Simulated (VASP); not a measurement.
Set up this calculation in VASP 6.6.1, as the native input.

| Quantity | Value |
| --- | --- |
| Task | single point |
| Functional | PBEsol |
| Potentials or basis | VASP PAW PBE potentials, release 64 (Mn_sv, S) |
| Cutoff | 680 eV |
| k mesh | 7 × 6 × 7 |
| Occupations | methfessel-paxton, width 0.1 eV |
| Spin | collinear spin, ferromagnetic start |
| Starting moments | [5.2, 0.0] μB |
| Hubbard terms | Mn d U = 2.9 eV, J = 0.9 eV |
| Dipole correction | no |
| LDAUTYPE | 1 |
| Hund's J | 0.9 |
| Further INCAR settings | ALGO = Normal; EDIFF = 1e-06; NBANDS = 22 |

The structure of MnS lies in POSCAR:

```
MnS
1.0
    3.0095500000      0.0539100000     -0.0023200000
    0.0539100000      3.0596700000      0.0029700000
   -0.0023200000      0.0029700000      3.0339900000
Mn S
1 1
Direct
    0.4919700000      0.4549900000      0.4945000000
    0.9984976140      0.0274528670      0.0065251979
```

These files were run (other wordings do the same):

INCAR

```
PREC = Accurate
ENCUT = 680
EDIFF = 1E-6
ISMEAR = 1
SIGMA = 0.1
LREAL = False
LASPH = True
NELM = 200
ALGO = Normal
ISIF = 2
LWAVE = False
LCHARG = False
ISPIN = 2
MAGMOM = 5.2 0
LORBIT = 11
LMAXMIX = 4
LDAU = True
LDAUTYPE = 1
LDAUL = 2 -1
LDAUU = 2.9 0
LDAUJ = 0.9 0
LDAUPRINT = 1
GGA = PS
NBANDS = 22
GGA_COMPAT = False
```

KPOINTS

```
regular mesh
0
Gamma
  7 6 7
```

Potentials or basis: VASP PAW PBE potentials, release 64 (Mn_sv, S).

Command:

```sh
$ cat potpaw_PBE.64/Mn_sv/POTCAR potpaw_PBE.64/S/POTCAR > POTCAR
$ mpirun -np 1 vasp_std > vasp.out
```

Results of the run:

```yaml
Pressure: 7.5 GPa
Largest_force: 0.292 eV/Å
Net_moment: 3.97 μB per cell
Site_moments: Mn +3.75; S -0.06 μB
Valence_electrons_inside_the_program's_atomic_spheres: Mn 12.89; S 3.69
```

Caveat: the cell stands under pressure; the PAW data sets were made with another functional, which shifts forces and pressure a little; a cell with one magnetic atom can't hold antiferromagnetic order, which such compounds often take.

Run time: 4.4 min on 1 thread of Intel(R) Xeon(R) Platinum 8259CL CPU @ 2.50GHz (Skylake/Cascade Lake) (shared host), peak memory 0.32 GiB.
